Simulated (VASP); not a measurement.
Input of a VASP 6.6.1 run:

Contents of INCAR:

```
SYSTEM = Se
PREC     = Accurate       ! precision mode
ENCUT    = 520            ! plane-wave cutoff, eV
EDIFF    = 1E-6           ! SCF threshold, eV
ISMEAR   = 0              ! smearing method
SIGMA    = 0.1            ! smearing width, eV
LREAL    = .FALSE.        ! projectors in reciprocal space
LASPH    = .TRUE.         ! aspherical terms in the spheres
NELM     = 100            ! most SCF steps
ALGO     = Normal         ! electronic algorithm
ISIF     = 2              ! what is computed and relaxed
LWAVE    = .FALSE.        ! write WAVECAR
LCHARG   = .FALSE.        ! write CHGCAR
LDIPOL   = .TRUE.       
IDIPOL   = 3            
DIPOL    = 0.5 0.5 0.286
GGA      = PE             ! functional
IVDW     = 12             ! dispersion correction
NBANDS   = 20             ! bands
```

Contents of KPOINTS:

```
regular mesh
0
G
  12 12 1
  0 0 0
```

The input POSCAR:

```
Se
1.0
    4.2680459711     -0.0000005020      0.0000000000
   -2.1340225508      3.6962364865      0.0000000000
    0.0000000000      0.0000000000     31.4882255200
Se
4
Direct
    0.3333333333      0.6666666667      0.2145884668
    0.6666666667      0.3333333333      0.2364985299
    0.0000000000      0.0000000000      0.3346995798
    0.6666666667      0.3333333333      0.3574979181
```

Potentials or basis: VASP PAW PBE potentials, release 64 (Se).

The run is started by

```bash
$ cat potpaw_PBE.64/Se/POTCAR > POTCAR
$ mpirun -np 1 vasp_std > vasp.out
```

Task: Estimate the band gap on the k mesh.

Result: Zero (bands 12 and 13 overlap by 0.58 eV).

Task: Estimate the dispersion energy per atom.

Result: -0.206 eV.

Forces in eV/Å, atoms in the order of the input:
```
Se   0.000  0.000  0.161
Se   0.000  0.000 -0.145
Se   0.000  0.000  0.130
Se   0.000  0.000 -0.146
```

The PBE+D3(BJ) single point behind this (4 atoms in its input) took 2.1 min of wall time on one MPI rank of Intel Xeon Platinum 8559C (Emerald Rapids). The host was shared, so the time is rough.
